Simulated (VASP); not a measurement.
# SbS5 (F-43m) in VASP: notebook

SbS5 is run at these levels: PBE; tasks: single point, relaxation of cell and atoms.

Everything below comes from runs of VASP 6.6.1. Logs are shortened: lines on timing, memory, paths and dates and some standing lists are left out, and cuts for length are marked.

### 1 The cell of the first run

The structure is cubic, space group F-43m (No. 216). The conventional cell has a = 8.912 Å, b = 8.912 Å, c = 8.912 Å, α = 90.00°, β = 90.00°, γ = 90.00°. Within 3.3 Å of Sb (site symmetry -43m) lie 4 S at 2.48 Å. Within 3.0 Å of S (site symmetry 3m) lie 3 S at 2.26 Å and 1 Sb at 2.48 Å. Within 4.8 Å of S (site symmetry -43m) lie 12 S at 3.64 Å and 6 Sb at 4.46 Å.

The cell was generated, and may not be a known phase.

### 2 Single point, PBE

The input, INCAR:

```
SYSTEM = SbS5
PREC = Accurate
ENCUT = 520
EDIFF = 1E-6
ISMEAR = 0
SIGMA = 0.1
LREAL = .FALSE.
LASPH = .TRUE.
NELM = 100
ALGO = Normal
ISIF = 2
LWAVE = .FALSE.
LCHARG = .TRUE.
GGA = PE
LELF = .TRUE.
LVHAR = .TRUE.
NBANDS = 26
```

The input, KPOINTS:

```
Automatic mesh
0
G
  4 4 4
  0 0 0
```

The input, POSCAR:

```
SbS5
1.0
    0.0000000000      4.4560492200      4.4560492200
    4.4560492200      0.0000000000      4.4560492200
    4.4560492200      4.4560492200      0.0000000000
Sb S
1 5
Direct
    0.7500000000      0.7500000000      0.7500000000
    0.9103428700      0.9103428700      0.9103428700
    0.9103428700      0.9103428700      0.2689713800
    0.9103428700      0.2689713800      0.9103428700
    0.2689713800      0.9103428700      0.9103428700
    0.2500000000      0.2500000000      0.2500000000
```

Potentials or basis: VASP PAW PBE potentials, release 64 (Sb, S).

On the command line:

```
> cat potpaw_PBE.64/Sb/POTCAR potpaw_PBE.64/S/POTCAR > POTCAR
> mpirun -np 1 vasp_std > vasp.out
```

OUTCAR:

```text
SYSTEM = SbS5
   PREC = Accurate
   ENCUT = 520
   EDIFF = 1E-6
   ISMEAR = 0
   LREAL = .FALSE.
   LASPH = .TRUE.
   NELM = 100
   ISIF = 2
   GGA = PE

 ion  position               nearest neighbor table
   1  0.750  0.750  0.750-   2 2.48   3 2.48   4 2.48   5 2.48
   2  0.910  0.910  0.910-   3 2.26   4 2.26   5 2.26   1 2.48
   3  0.910  0.910  0.269-   2 2.26   4 2.26   5 2.26   1 2.48
   4  0.910  0.269  0.910-   2 2.26   3 2.26   5 2.26   1 2.48
   5  0.269  0.910  0.910-   2 2.26   3 2.26   4 2.26   1 2.48
   6  0.250  0.250  0.250-

  LATTYP: Found a face centered cubic cell.
 ALAT       =     8.9120984400

  Lattice vectors:

 A1 = (   0.0000000000,   4.4560492200,   4.4560492200)
 A2 = (   4.4560492200,   0.0000000000,   4.4560492200)
 A3 = (   4.4560492200,   4.4560492200,   0.0000000000)

Analysis of symmetry for initial positions (statically):
=====================================================================
 Subroutine PRICEL returns:
 Original cell was already a primitive cell.

 Routine SETGRP: Setting up the symmetry group for a
 face centered cubic supercell.

 Subroutine GETGRP returns: Found 24 space group operations
 (whereof 24 operations were pure point group operations)
 out of a pool of 48 trial point group operations.

The static configuration has the point symmetry T_d .

Analysis of symmetry for dynamics (positions and initial velocities):
=====================================================================
 Subroutine PRICEL returns:
 Original cell was already a primitive cell.

 Routine SETGRP: Setting up the symmetry group for a
 face centered cubic supercell.

 Subroutine GETGRP returns: Found 24 space group operations
 (whereof 24 operations were pure point group operations)
 out of a pool of 48 trial point group operations.

The dynamic configuration has the point symmetry T_d .

 Subroutine INISYM returns: Found 24 space group operations
 (whereof 24 operations are pure point group operations),
 and found     1 'primitive' translations

----------------------------------------------------------------------------------------

                                     Primitive cell

  volume of cell :     176.9620

  direct lattice vectors                    reciprocal lattice vectors
     0.000000000  4.456049220  4.456049220    -0.112207019  0.112207019  0.112207019
     4.456049220  0.000000000  4.456049220     0.112207019 -0.112207019  0.112207019
     4.456049220  4.456049220  0.000000000     0.112207019  0.112207019 -0.112207019

  length of vectors
     6.301805242  6.301805242  6.301805242     0.194348258  0.194348258  0.194348258

  position of ions in fractional coordinates (direct lattice)
     0.750000000  0.750000000  0.750000000
     0.910342870  0.910342870  0.910342870
     0.910342870  0.910342870  0.268971380
     0.910342870  0.268971380  0.910342870
     0.268971380  0.910342870  0.910342870
     0.250000000  0.250000000  0.250000000

  ion indices of the primitive-cell ions
   primitive index   ion index
                 1           1
                 2           2
                 3           3
                 4           4
                 5           5
                 6           6

----------------------------------------------------------------------------------------

 KPOINTS: Automatic mesh

Automatic generation of k-mesh.
 Grid dimensions read from file:
 generate k-points for:    4    4    4

 Generating k-lattice:

  Cartesian coordinates                     Fractional coordinates (reciprocal lattice)
    -0.028051755  0.028051755  0.028051755     0.250000000  0.000000000  0.000000000
     0.028051755 -0.028051755  0.028051755     0.000000000  0.250000000  0.000000000
     0.028051755  0.028051755 -0.028051755     0.000000000  0.000000000  0.250000000

  Length of vectors
     0.048587065  0.048587065  0.048587065

  Shift w.r.t. Gamma in fractional coordinates (k-lattice)
     0.000000000  0.000000000  0.000000000

 Subroutine IBZKPT returns following result:
 ===========================================

 Found      8 irreducible k-points:

 Following reciprocal coordinates:
            Coordinates               Weight
  0.000000  0.000000  0.000000      1.000000
  0.250000  0.000000  0.000000      8.000000
  0.500000  0.000000  0.000000      4.000000
  0.250000  0.250000  0.000000      6.000000
  0.500000  0.250000  0.000000     24.000000
 -0.250000  0.250000  0.000000     12.000000
  0.500000  0.500000  0.000000      3.000000
 -0.250000  0.500000  0.250000      6.000000
   k-points           NKPTS =      8   k-points in BZ     NKDIM =      8   number of bands    NBANDS=     26
   number of dos      NEDOS =    301   number of ions     NIONS =      6
   total plane-waves  NPLWV = 110592
   dimension x,y,z NGX =    48 NGY =   48 NGZ =   48
   dimension x,y,z NGXF=    96 NGYF=   96 NGZF=   96
   ions per type =               1   5
   NGX,Y,Z   is equivalent  to a cutoff of  12.66, 12.66, 12.66 a.u.
   NGXF,Y,Z  is equivalent  to a cutoff of  25.33, 25.33, 25.33 a.u.
 SYSTEM =  SbS5
   PREC   = accura    normal or accurate (medium, high low for compatibility)
   ISTART =      0    job   : 0-new  1-cont  2-samecut
   ICHARG =      2    charge: 1-file 2-atom 10-const
   ISPIN  =      1    spin polarized calculation?
   LNONCOLLINEAR =      F non collinear calculations
   LSORBIT =      F    spin-orbit coupling
   LASPH  =      T    aspherical Exc in radial PAW
   ENCUT  =  520.0 eV  38.22 Ry    6.18 a.u.  11.72 11.72 11.72*2*pi/ulx,y,z
   NELM   =    100;   NELMIN=  2; NELMDL= -5     # of ELM steps
   EDIFF  = 0.1E-05   stopping-criterion for ELM
   LREAL  =      F    real-space projection
[... 7 lines left out ...]
   TEBEG  =    0.0;   TEEND  =   0.0 temperature during run
   PSTRESS=    0.0 pullay stress
   NELECT =      35.0000    total number of electrons
   NUPDOWN=      -1.0000    fix difference up-down
   EMIN   =  10.00;   EMAX   =-10.00  energy-range for DOS
   EFERMI =   0.00;   METHOD = LEGACY
   ISMEAR =     0;   SIGMA  =   0.10  broadening in eV -4-tet -1-fermi 0-gaus
   EFERMI_NEDOS =   21; number of points for ismear=-14 and -15
   IALGO  =     38    algorithm
   IMIX   =      4    mixing-type and parameters
     AMIX     =   0.40;   BMIX     =  1.00
     AMIX_MAG =   1.60;   BMIX_MAG =  1.00
  volume/ion in A,a.u.               =      29.49       199.03
  Fermi-wavevector in a.u.,A,eV,Ry     =   0.953830  1.802477 12.378461  0.909791
  Thomas-Fermi vector in A             =   2.082521
   LORBIT       =      0    0 simple, 1 ext, 2 COOP (PROOUT), +10 PAW based schemes
   GGA     = PE    functional components
   LHFCALC =     F    Hartree Fock is set to
   AEXX    =    0.0000 exact exchange contribution
   IVDW    =     0    specifies the selected vdW correction
   LEPSILON=     F    determine dielectric tensor
   LRPA    =     F    only Hartree local field effects (RPA)
 non-spin polarized calculation
 Gauss-broadening in eV      SIGMA  =   0.10
  energy-cutoff  :      520.00
  volume of cell :      176.96
 maximum number of plane-waves:      4801
 NGX is ok and might be reduce to    48

 number of electron      35.0000002 magnetization

 Free energy of the ion-electron system (eV)
  ---------------------------------------------------
  ext. energy  EPLUGINS =         0.00000000
  ---------------------------------------------------
  free energy    TOTEN  =       -16.91456166 eV

  energy without entropy =      -16.85672740  energy(sigma->0) =      -16.88564453

 E-fermi :   2.3915     XC(G=0):  -7.8392

 val. band max:        2.3870264442   @ k =   0.5000   0.0000   0.0000
 cond. band min:       2.4113541582   @ k =  -0.2500   0.5000   0.2500
 fundamental gap:      0.0243277140
 Fermi energy:         2.3915380233

 k-point     1 :       0.0000    0.0000    0.0000
  band No.  band energies     occupation
      1     -15.7665      2.00000
      2     -10.4349      2.00000
      3     -10.4349      2.00000
      4     -10.4349      2.00000
      5      -8.9240      2.00000
      6      -7.9844      2.00000
[... 18 lines left out ...]
     25       6.7462      0.00000
     26       8.8493      0.00000

 k-point     2 :       0.2500    0.0000    0.0000
  band No.  band energies     occupation
      1     -15.7301      2.00000
      2     -10.9556      2.00000
      3     -10.4477      2.00000
      4     -10.4477      2.00000
      5      -8.1691      2.00000
      6      -7.9433      2.00000
[... 18 lines left out ...]
     25       7.3794      0.00000
     26       8.7945      0.00000

 k-point     3 :       0.5000    0.0000    0.0000
  band No.  band energies     occupation
      1     -15.6920      2.00000
      2     -11.2943      2.00000
      3     -10.4603      2.00000
      4     -10.4603      2.00000
      5      -8.0953      2.00000
      6      -7.2662      2.00000
[... 18 lines left out ...]
     25       7.0695      0.00000
     26       8.8609      0.00000

 k-point     4 :       0.2500    0.2500    0.0000
  band No.  band energies     occupation
      1     -15.7176      2.00000
      2     -11.0678      2.00000
      3     -10.4622      2.00000
      4     -10.4622      2.00000
      5      -8.0351      2.00000
      6      -7.8205      2.00000
[... 18 lines left out ...]
     25       7.5869      0.00000
     26       8.9884      0.00000

 k-point     5 :       0.5000    0.2500    0.0000
  band No.  band energies     occupation
      1     -15.6790      2.00000
      2     -11.3722      2.00000
      3     -10.4925      2.00000
      4     -10.4747      2.00000
      5      -8.0411      2.00000
      6      -6.9515      2.00000
[... 18 lines left out ...]
     25       7.7170      0.00000
     26       8.8468      0.00000

 k-point     6 :      -0.2500    0.2500    0.0000
  band No.  band energies     occupation
      1     -15.6921      2.00000
      2     -11.2794      2.00000
      3     -10.4915      2.00000
      4     -10.4604      2.00000
      5      -8.0313      2.00000
      6      -7.2953      2.00000
[... 18 lines left out ...]
     25       7.6158      0.00000
     26       8.6369      0.00000

 k-point     7 :       0.5000    0.5000    0.0000
  band No.  band energies     occupation
      1     -15.6658      2.00000
      2     -11.4606      2.00000
      3     -10.4889      2.00000
      4     -10.4889      2.00000
      5      -8.0644      2.00000
      6      -6.4160      2.00000
[... 18 lines left out ...]
     25       7.9793      0.00000
     26       8.9057      0.00000

 k-point     8 :      -0.2500    0.5000    0.2500
  band No.  band energies     occupation
      1     -15.6658      2.00000
      2     -11.4546      2.00000
      3     -10.5046      2.00000
      4     -10.4894      2.00000
      5      -8.0273      2.00000
      6      -6.4539      2.00000
[... 18 lines left out ...]
     25       8.3095      0.00000
     26       8.8016      0.00000

------------------------ aborting loop because EDIFF is reached ----------------------------------------

  FORCE on cell =-STRESS in cart. coord.  units (eV):
  Direction    XX          YY          ZZ          XY          YZ          ZX
  --------------------------------------------------------------------------------------
  -------------------------------------------------------------------------------------
  Total        7.8626432      7.8626432      7.8626432      0.0000000     -0.0000000     -0.0000000
  in kB       71.1867588     71.1867588     71.1867588      0.0000000     -0.0000000     -0.0000000
  external PRESSURE =      71.1867588 kB  Pullay stress =       0.0000000 kB

 VOLUME and BASIS-vectors are now :
 -----------------------------------------------------------------------------
  energy-cutoff  :      520.00
  volume of cell :      176.96
      direct lattice vectors                 reciprocal lattice vectors
     0.000000000  4.456049220  4.456049220    -0.112207019  0.112207019  0.112207019
     4.456049220  0.000000000  4.456049220     0.112207019 -0.112207019  0.112207019
     4.456049220  4.456049220  0.000000000     0.112207019  0.112207019 -0.112207019

 POSITION                                       TOTAL-FORCE (eV/Angst)
 -----------------------------------------------------------------------------------
      6.68407      6.68407      6.68407        -0.000000     -0.000000     -0.000000
      8.11307      8.11307      8.11307        -1.421140     -1.421140     -1.421140
      5.25508      5.25508      8.11307         1.421140      1.421140     -1.421140
      5.25508      8.11307      5.25508         1.421140     -1.421140      1.421140
      8.11307      5.25508      5.25508        -1.421140      1.421140      1.421140
      2.22802      2.22802      2.22802        -0.000000     -0.000000     -0.000000
 -----------------------------------------------------------------------------------
    total drift:                                0.000053      0.000053      0.000053

  FREE ENERGIE OF THE ION-ELECTRON SYSTEM (eV)
  ---------------------------------------------------
  free  energy   TOTEN  =       -16.9145616605 eV

  energy  without entropy=      -16.8567273994  energy(sigma->0) =      -16.88564453
```

Wall time 41 s (1 thread of AMD EPYC 9R45 (Zen 5), shared host); peak memory 0.28 GiB.

What came out:

```
Free energy            : -16.9146 eV
Pressure               : 7.1 GPa
Largest force          : 2.461 eV/Å
Band gap on the k mesh : zero (an odd number of electrons rules out a gap without spin polarisation)
```

Forces on the atoms (eV/Å):
```
Sb   0.000  0.000  0.000
S   -1.421 -1.421 -1.421
S    1.421  1.421 -1.421
S    1.421 -1.421  1.421
S   -1.421  1.421  1.421
S    0.000  0.000  0.000
```

Caveat: the cell stands under pressure; spin-orbit coupling is left out, which moves the levels of the heavy elements; an odd number of electrons without spin polarisation forces a metal; a magnetic or distorted state may lie lower.

[end of part 1 of 3]

The gap in the log of VASP goes by the Fermi energy; the results here count the filled bands.